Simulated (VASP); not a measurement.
Input of a VASP 6.6.1 run:

Contents of INCAR:

```
ALGO     = Normal         # electronic algorithm
EDIFF    = 1E-6           # SCF threshold, eV
ENCUT    = 600            # plane-wave cutoff, eV
GGA      = PS             # functional
GGA_COMPAT= F            
ISIF     = 2              # what is computed and relaxed
ISMEAR   = 0              # smearing method
LASPH    = T              # aspherical terms in the spheres
LCHARG   = F              # write CHGCAR
LREAL    = F              # projectors in reciprocal space
LWAVE    = F              # write WAVECAR
NBANDS   = 22             # bands
NELM     = 120            # most SCF steps
PREC     = Accurate       # precision mode
SIGMA    = 0.05           # smearing width, eV
```

The input KPOINTS:

```
k-points
0
Gamma
  9 9 9
```

Contents of POSCAR:

```
FeO
1.0
    1.5176821100      0.8762341800      2.5157945800
   -1.5176821100     -0.8762341700      5.0315891600
    0.0000000000     -3.5049367000      5.0315891600
Fe O
2 2
Direct
    0.0000000000      0.0000000000      0.0000000000
    0.0000000000      0.0000000000      0.5000000000
    0.5000000000      0.5000000000      0.0000000000
    0.5000000000      0.5000000000      0.5000000000
```

Potentials or basis: VASP PAW PBE potentials, release 64 (Fe, O).

The run is started by

```console
$ cat potpaw_PBE.64/Fe/POTCAR potpaw_PBE.64/O/POTCAR > POTCAR
$ mpirun -np 1 vasp_std > vasp.out
```

Question: Estimate the pressure.

Answer: -34.3 GPa.

Question: What does it give for the band gap on the k mesh?

Answer: Zero (bands 14 and 15 overlap by 0.49 eV).

Stress tensor (GPa, compression positive):
```
-34.48  -0.02   0.02
 -0.02 -34.46   0.01
  0.02   0.01 -33.83
```

Caveat: the cell stands under tension; the PAW data sets were made with another functional, which shifts forces and pressure a little; the run has no spin polarisation; semilocal functionals often make such compounds metallic where correlation or magnetic order opens a gap, which also shifts bond lengths. With open d or f shells a metallic result of PBEsol can be an artefact of self-interaction; +U or a hybrid may open a gap.

Time and hardware: the PBEsol single point behind this (4 atoms in its input) took 11 min of wall time on one MPI rank of Intel Xeon 8259CL. The host was shared with other jobs, which can slow a run.
